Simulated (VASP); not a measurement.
Input of a VASP 6.6.1 run:

POSCAR

```
Sn
1.0
    0.0000000000      3.1969160000      3.2456000000
    3.2942840000      0.0000000000      3.2456000000
    3.2942840000      3.1969160000      0.0000000000
Sn
2
Direct
    0.5000000000      0.5000000000      0.5000000000
    0.7500000000      0.7500000000      0.7500000000
```

Contents of INCAR.step1:

```
SYSTEM = Sn
  ALGO = Normal
  EDIFF = 1E-4
  ENCUT = 520
  GGA = PE
  ISMEAR = 0
  LASPH = .TRUE.
  LCHARG = .FALSE.
  LREAL = .FALSE.
  LWAVE = .TRUE.
  NBANDS = 21
  NELM = 80
  PREC = Accurate
  SIGMA = 0.1
```

The input INCAR.step2:

```
SYSTEM = Sn
  ALGO = Normal
  EDIFF = 1E-6
  ENCUT = 520
  ISIF = 2
  ISMEAR = 0
  ISTART = 1
  LASPH = .TRUE.
  LCHARG = .TRUE.
  LELF = .TRUE.
  LMIXTAU = .TRUE.
  LREAL = .FALSE.
  LVHAR = .TRUE.
  LWAVE = .FALSE.
  METAGGA = R2SCAN
  NBANDS = 21
  NELM = 80
  PREC = Accurate
  SIGMA = 0.1
```

File KPOINTS:

```
k-points
0
G
  12 12 12
  0 0 0
```

Potentials or basis: VASP PAW PBE potentials, release 64 (Sn_d).

Launch:

```console
$ cat potpaw_PBE.64/Sn_d/POTCAR > POTCAR
$ cp INCAR.step1 INCAR
$ mpirun -np 1 vasp_std > vasp.out
$ cp INCAR.step2 INCAR
$ mpirun -np 1 vasp_std > vasp.out
```

(1) Predict the pressure.

Answers

(1) 1.6 GPa.

Caveat: the cell differs from its parent crystal (strain +0.0150 x Voigt [1, -1, 0, 0, 0, 0]); the PAW data sets were made with another functional, which shifts forces and pressure a little.

The r2SCAN single point behind this (2 atoms in its input) took 22 min of wall time on one MPI rank of AMD EPYC (Zen 3). The host was shared with other jobs.
